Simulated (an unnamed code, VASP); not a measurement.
**Two plane-wave programs on NbC2**

```
CELL_PARAMETERS angstrom
3.75828 0.00000 0.00000
0.00000 3.75828 0.00000
0.00000 0.00000 3.59470
ATOMIC_POSITIONS crystal
Nb 0.50000 0.50000 0.42378
C 0.50000 0.00000 0.09097
C 0.00000 0.50000 0.09097
```

Alike in both runs: task relaxation of cell and atoms; functional PBE; k mesh 5 × 5 × 5; occupations gaussian, width 0.2 eV; no spin polarisation.

```csv
,VASP,unnamed code
version,VASP 6.6.1,unnamed code
potentials or method,"VASP PAW PBE potentials, release 64 (Nb_sv, C), cutoff 600 eV","scalar-relativistic, plane waves, PAW"
valence electrons in the cell,21,21
```

|  | VASP | unnamed code | unnamed code less VASP |
| --- | --- | --- | --- |
| gap on the k mesh at the Fermi level, each at its own relaxed structure (eV) | none | none | - |
| relaxed volume (Å³/atom) | 10.59 | 10.64 | +0.048 |
| relaxed cell length with the largest relative difference (Å) | 3.180 | 3.188 | +0.0080 |

A gap of «none» marks a metal or a gap that the smearing closes.

Noted on VASP's run: the volume moved by over 15 %.

How long it took:

|  | VASP | unnamed code |
| --- | --- | --- |
| wall time | not given | 9 s |
| run on | 1 core | 1 thread |
| processor | Intel Xeon 6975P-C (Granite Rapids) | Intel Xeon 6975P-C (Granite Rapids) |
| launch command | `mpirun -np 1 vasp_std > vasp.out` | `dft run input.yaml --threads 1 --pin off --max-ram 2560MiB --backend cpu --events-out ev --progress --plain --runs-dir out` |

Each time is that of a single run on a shared host, so it is rough. The unnamed code's time covers its whole relaxation, of 9 steps. The unnamed code was a development build. These times show the scale of the cost.
